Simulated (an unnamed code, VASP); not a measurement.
## CaCu4Bi: VASP beside the unnamed code

```
CELL_PARAMETERS angstrom
5.52967 0.00000 0.00000
-2.76483 4.78883 0.00000
0.00000 0.00000 4.23233
ATOMIC_POSITIONS crystal
Ca 0.00000 0.00000 0.00000
Cu 0.66667 0.33333 0.00000
Cu 0.96774 0.48387 0.50000
Cu 0.51613 0.48387 0.50000
Cu 0.51613 0.03226 0.50000
Bi 0.33333 0.66667 0.00000
```

Change from the starting cell: species swapped into the HoCo4Ni type (P-6m2, No. 187).

Alike in both runs: functional PBE; k mesh 12 × 12 × 10; occupations gaussian, width 0.1 eV; no spin polarisation.

The unnamed code relaxed the structure, and its values are those at the end. VASP's run is a single point on that final structure, the one shown.

|  | VASP | unnamed code |
| --- | --- | --- |
| version | VASP 6.6.1 | unnamed code |
| potentials or method | VASP PAW PBE potentials, release 64 (Ca_sv, Cu, Bi_d) | scalar-relativistic, plane waves, PAW |
| plane-wave cutoff (eV) | 520 | 420 |
| valence electrons in the cell | 69 | 101 |

|  | VASP | unnamed code | unnamed code less VASP |
| --- | --- | --- | --- |
| gap on the k mesh at the Fermi level (eV) | none | none | - |
| pressure (GPa) | 0.2 | 0.0 | -0.25 |
| rms of the force components (eV/Å) | 0.000 | 0.004 | +0.0033 |

A gap of «none» marks a metal or a gap that the smearing closes. With one functional, cell and mesh, what is left measures potentials, basis and numerics. VASP's potentials hold 69 valence electrons a cell and the unnamed code's 101, so a difference there can come from the potentials and not from the codes.

Neither program's run includes spin-orbit coupling.

Cost of the runs:

|  | VASP | unnamed code |
| --- | --- | --- |
| wall time | not given | 179 s |
| run on | 1 core | 1 thread |
| processor | Intel Xeon 6975P-C (Granite Rapids) | Intel Xeon 6975P-C (Granite Rapids) |
| launch command | `mpirun -np 1 vasp_std > vasp.out` | `dft run input.yaml --threads 1 --pin off --max-ram 2560MiB --backend cpu --events-out ev --progress --plain --runs-dir out` |

Each run was timed once on a shared host, so it is rough. The unnamed code's time covers its whole relaxation, of 5 steps. The unnamed code was a development build. These times show the scale of the cost.
